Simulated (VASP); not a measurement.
# ZnMo59S119 (a cell with a defect) in VASP: single point with PBE

Aim: the single point of ZnMo59S119 (a cell with a defect) with PBE.

Everything below comes from runs of VASP 6.6.1. Logs are shortened: lines on timing, memory, paths and dates and some standing lists are left out, and cuts for length are marked.

## 1. The cell of the first run

The cell holds a defect, 179 atoms: a = 15.612 Å, b = 16.224 Å, c = 12.083 Å, α = 90.00°, β = 90.00°, γ = 90.00°.

## 2. Single point, PBE

INCAR

```
PREC = Accurate
ENCUT = 400
EDIFF = 1E-6
ISMEAR = -1
SIGMA = 0.01
LREAL = Auto
LASPH = T
NELM = 120
ALGO = Normal
ISIF = 2
LWAVE = F
LCHARG = F
GGA = PE
NBANDS = 871
GGA_COMPAT = F
LUSENCCL = F
```

KPOINTS

```
regular mesh
0
Gamma
  1 1 1
```

POSCAR

```
ZnMo59S119
1.0
   15.6116446600      0.0000001400      0.0000000000
   -0.0000001500     16.2240970400      0.0000000000
    0.0000000000      0.0000000000     12.0827026900
Mo S Zn
59 119 1
Direct
   -0.0008612780      0.2228086402      0.2495642802
    0.0999425776      0.0558572217      0.2497454483
   -0.0003025295      0.1113263805      0.7504518842
    0.0996279428      0.2779709697      0.7506164169
    0.0008919037      0.5559640686      0.2495124706
    0.0987825493      0.3894002218      0.2492967076
[... 171 lines left out ...]
    0.9004886703      0.9448042524      0.1200147051
    0.6133925215      0.5485100892      0.2493925471
```

Potentials or basis: VASP PAW PBE potentials, release 64 (Mo_sv, S, Zn).

Command:

```sh
$ cat potpaw_PBE.64/Mo_sv/POTCAR potpaw_PBE.64/S/POTCAR potpaw_PBE.64/Zn/POTCAR > POTCAR
$ mpirun -np 1 vasp_gam > vasp.out
```

OUTCAR:

```text
PREC = Accurate
   ENCUT = 400
   EDIFF = 1E-6
   ISMEAR = -1
   LREAL = Auto
   LASPH = T
   NELM = 120
   ISIF = 2
   GGA = PE

 ion  position               nearest neighbor table
   1  0.999  0.223  0.250-  63 2.39  67 2.39  66 2.39  62 2.39 158 2.39 162 2.40  48 3.11  49 3.12
                             6 3.12  13 3.12   2 3.13  53 3.14
   2  0.100  0.056  0.250-  86 2.39  90 2.39  83 2.39  79 2.39  62 2.39  66 2.39   9 3.11  13 3.11
                            14 3.12  49 3.12   1 3.13  21 3.13
   3  1.000  0.111  0.750- 160 2.39  64 2.39 156 2.39  60 2.39  65 2.39  61 2.39  59 3.12   4 3.12
                            15 3.12  50 3.12  12 3.12  51 3.13
   4  0.100  0.278  0.751-  64 2.39  88 2.39  60 2.39  73 2.39  69 2.39  84 2.39   3 3.12  16 3.12
                            19 3.12   7 3.12  15 3.12  51 3.12
   5  0.001  0.556  0.250- 166 2.38  71 2.39 170 2.39  75 2.39  74 2.39  70 2.39   6 3.10  52 3.11
                            10 3.12  17 3.12  57 3.13  53 3.14
   6  0.099  0.389  0.249-  94 2.39  67 2.39  63 2.39  98 2.39  70 2.39  74 2.39   5 3.10   1 3.12
                            18 3.12  13 3.13  53 3.14  17 3.14
   7  1.000  0.445  0.751-  68 2.39  72 2.39  73 2.39 164 2.39  69 2.39 168 2.39   8 3.12  55 3.12
                            51 3.12   4 3.12  19 3.13  54 3.13
   8  0.100  0.611  0.751-  81 2.39  68 2.39  72 2.39  77 2.39  92 2.39  96 2.39  19 3.12   7 3.12
                            23 3.12  11 3.12  20 3.12  55 3.13
   9  0.001  0.889  0.250-  79 2.39  83 2.39  82 2.39  78 2.39 178 2.39 174 2.39  57 3.10   2 3.11
[... 25 lines left out ...]
  22  0.302  0.721  0.251- 129 2.38  99 2.38 106 2.40 102 2.40 125 2.41  95 2.41  34 3.09  29 3.09
                            33 3.11  17 3.11  10 3.14  21 3.15
  23  0.200  0.778  0.750-  77 2.39  81 2.39 104 2.39 100 2.39 101 2.39 105 2.39  24 3.12  20 3.12
                             8 3.12  35 3.12  11 3.12  12 3.12
  24  0.300  0.944  0.751- 104 2.39 100 2.39 123 2.39  89 2.39  85 2.39 127 2.39  23 3.12  36 3.12
                            12 3.12  27 3.12  35 3.12  15 3.13
  25  0.399  0.221  0.251- 115 2.38 111 2.39 110 2.39 114 2.39  91 2.40  87 2.40  30 3.07  14 3.11
                            13 3.12  26 3.12  37 3.12  18 3.14
  26  0.499  0.055  0.250- 126 2.39 130 2.39 133 2.39 137 2.39 114 2.39 110 2.39  37 3.10  44 3.11
                            25 3.12  14 3.12  33 3.12  38 3.13
  27  0.400  0.111  0.751-  89 2.39 109 2.39 113 2.39 108 2.39 112 2.39  85 2.39  15 3.12  16 3.12
                            24 3.12  39 3.12  28 3.12  36 3.12
  28  0.500  0.278  0.751- 117 2.39 131 2.39 135 2.39 112 2.39 120 2.39 108 2.39  39 3.12  31 3.12
                            42 3.12  40 3.12  16 3.12  27 3.12
  29  0.399  0.555  0.255- 122 2.31  95 2.34 121 2.38 118 2.38  99 2.38  17 3.09  22 3.09  18 3.12
                            30 3.14  34 3.15
  30  0.496  0.385  0.254- 118 2.37 111 2.38 115 2.39 121 2.39 145 2.40 141 2.41  25 3.07  18 3.08
                            37 3.12  41 3.13  29 3.14 179 3.22
  31  0.400  0.445  0.751- 117 2.39 120 2.39  93 2.39  97 2.39 119 2.39 116 2.39  42 3.12  28 3.12
                            20 3.12  32 3.12  19 3.12  16 3.12
  32  0.500  0.611  0.751- 139 2.39 119 2.39 128 2.39 143 2.39 124 2.39 116 2.39  42 3.12  43 3.12
                            35 3.12  46 3.12  31 3.12  20 3.12
  33  0.400  0.888  0.249- 107 2.39 130 2.39 103 2.40 126 2.40 125 2.40 129 2.41  34 3.10  22 3.11
                            21 3.11  44 3.12  26 3.12  14 3.13
  34  0.500  0.723  0.256- 122 2.31 125 2.34 153 2.38 149 2.38 129 2.38  22 3.09  33 3.10  44 3.11
                            45 3.15  29 3.15
[... 384 lines left out ...]
   GGA     = PE    functional components
   LHFCALC =     F    Hartree Fock is set to
   AEXX    =    0.0000 exact exchange contribution
   IVDW    =     0    specifies the selected vdW correction
   LEPSILON=     F    determine dielectric tensor
   LRPA    =     F    only Hartree local field effects (RPA)
 non-spin polarized calculation
  energy-cutoff  :      400.00
  volume of cell :     3060.37
 maximum number of plane-waves:     27791
 NGX is ok and might be reduce to   108
   NGX = 51   NGY = 53   NGZ = 39

 number of electron    1552.0000372 magnetization

 Free energy of the ion-electron system (eV)
  ---------------------------------------------------
  ext. energy  EPLUGINS =         0.00000000
  ---------------------------------------------------
  free energy    TOTEN  =     -1282.83496837 eV

  energy without entropy =    -1282.83467257  energy(sigma->0) =    -1282.83482047

 E-fermi :   7.9974     XC(G=0): -11.0659

 val. band max:        7.9211693097   @ k =   0.0000   0.0000   0.0000
 cond. band min:       8.0676970177   @ k =   0.0000   0.0000   0.0000
 fundamental gap:      0.1465277080
 Fermi energy:         7.9973832768

 k-point     1 :       0.0000    0.0000    0.0000
  band No.  band energies     occupation
      1     -53.4909      2.00000
      2     -53.4802      2.00000
      3     -53.4793      2.00000
      4     -53.4759      2.00000
      5     -53.4748      2.00000
      6     -53.4666      2.00000
[... 780 lines left out ...]
    787       9.1152      0.00000
    788       9.1364      0.00000
 [bands above 788 left out]

------------------------ aborting loop because EDIFF is reached ----------------------------------------

  FORCE on cell =-STRESS in cart. coord.  units (eV):
  Direction    XX          YY          ZZ          XY          YZ          ZX
  --------------------------------------------------------------------------------------
  -------------------------------------------------------------------------------------
  Total      127.1820025    131.5502952     88.4411980      3.8379848     -0.3036480      0.4601737
  in kB       66.5829387     68.8698484     46.3011648      2.0092804     -0.1589673      0.2409124
  external PRESSURE =      60.5846506 kB  Pullay stress =       0.0000000 kB

 VOLUME and BASIS-vectors are now :
 -----------------------------------------------------------------------------
  energy-cutoff  :      400.00
  volume of cell :     3060.37
      direct lattice vectors                 reciprocal lattice vectors
    15.611644660  0.000000140  0.000000000     0.064054750  0.000000001 -0.000000000
    -0.000000150 16.224097040  0.000000000    -0.000000001  0.061636712  0.000000000
     0.000000000  0.000000000 12.082702690     0.000000000 -0.000000000  0.082762940

 POSITION                                       TOTAL-FORCE (eV/Angst)
 -----------------------------------------------------------------------------------
     15.59820      3.61487      3.01541         0.001313     -0.000944     -0.000008
      1.56027      0.90623      3.01760         0.000797      0.000662      0.000533
     15.60692      1.80617      9.06749         0.000170      0.000106     -0.001065
      1.55536      4.50983      9.06947         0.001175     -0.000435     -0.000401
      0.01392      9.02001      3.01478        -0.001330     -0.005798      0.000880
      1.54216      6.31767      3.01218        -0.000231     -0.001268      0.000603
[... 171 lines left out ...]
     14.05811     15.32860      1.45010         0.000670      0.000563      0.011432
      9.57607      8.89908      3.01334        -0.004498      0.007732     -0.005308
 -----------------------------------------------------------------------------------
    total drift:                                0.005703     -0.005601     -0.000841

  FREE ENERGIE OF THE ION-ELECTRON SYSTEM (eV)
  ---------------------------------------------------
  free  energy   TOTEN  =     -1282.8349683720 eV

  energy  without entropy=    -1282.8346725699  energy(sigma->0) =    -1282.83482047
```

stdout:

```text
Offloading initialized ...    1 GPUs detected
 POSCAR found type information on POSCAR MoS Zn
 POSCAR found :  3 types and     179 ions
 scaLAPACK will be used selectively (only on CPU)
 LDA part: xc-table for (Slater+PW92), standard interpolation
 POSCAR, INCAR and KPOINTS ok, starting setup
 FFT: planning ... GRIDC
 FFT: planning ... GRID_SOFT
 FFT: planning ... GRID
 WAVECAR not read
 entering main loop
```

Wall time 4.6 min (1 × NVIDIA H100 80GB with 1 thread of AMD EPYC 7R13 (Zen 3), shared host); peak memory 2.5 GiB.

What came out:

```yaml
Free_energy: -1282.8350 eV
Pressure: 6.1 GPa
Largest_force: 0.026 eV/Å
```

Stress tensor (GPa, compression positive):
```
 6.66  0.20  0.02
 0.20  6.89 -0.02
 0.02 -0.02  4.63
```

Levels at points of the mesh, in eV from the Fermi level:
| k point | band 774 | band 775 | band 776 | band 777 | band 778 | band 779 |
| --- | --- | --- | --- | --- | --- | --- |
| (0.00, 0.00, 0.00) | -0.42 | -0.08 | -0.08 | 0.07 | 0.44 | 0.79 |

Caveat: the k points lie up to 0.52 Å⁻¹ apart.
